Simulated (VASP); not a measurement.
Set up this calculation in VASP 6.6.1, as the native input.

```
Task                   : single point
Functional             : PBE
Dispersion             : D3(BJ)
Potentials or basis    : VASP PAW PBE potentials, release 64 (Au)
Cutoff                 : 400 eV
k mesh                 : 15 × 15 × 1
Occupations            : methfessel-paxton, width 0.1 eV
Spin                   : no spin polarisation
Dipole correction      : yes
Further INCAR settings : ALGO = Normal; EDIFF = 1e-06; NBANDS = 24; NELMDL = -8
```

The structure of Au lies in POSCAR:

```
Au
1.0
    2.8939869475      0.0000000000      0.0000000000
   -1.4469934737      2.5062662148      0.0000000000
    0.0000000000      0.0000000000     36.6380180325
Au
3
Direct
    0.0000000000      0.0000000000      0.3002345812
    0.6666666667      0.3333333333      0.3660500526
    0.3333333333      0.6666666667      0.4314262508
```

The input as run:

INCAR

```
  ALGO = Normal
  DIPOL = 0.5 0.5 0.366
  EDIFF = 1E-6
  ENCUT = 400
  GGA = PE
  GGA_COMPAT = False
  IDIPOL = 3
  ISIF = 2
  ISMEAR = 1
  IVDW = 12
  LASPH = True
  LCHARG = False
  LDIPOL = True
  LREAL = False
  LWAVE = False
  NBANDS = 24
  NELM = 120
  NELMDL = -8
  PREC = Accurate
  SIGMA = 0.1
```

KPOINTS

```
k-points
0
Gamma
  15 15 1
```

Potentials or basis: VASP PAW PBE potentials, release 64 (Au).

Launch:

```sh
$ cat potpaw_PBE.64/Au/POTCAR > POTCAR
$ mpirun -np 1 vasp_std > vasp.out
```

It gave:

```json
{
 "Largest force": "0.058 eV/Å",
 "Band gap on the k mesh": "zero (an odd number of electrons rules out a gap without spin polarisation)",
 "Dispersion energy per atom": "-0.446 eV"
}
```

Caveat: spin-orbit coupling is left out, which moves the levels of the heavy elements.

Wall time 4.3 min on 1 thread of Intel Xeon 8481C (shared host), peak memory 0.33 GiB.
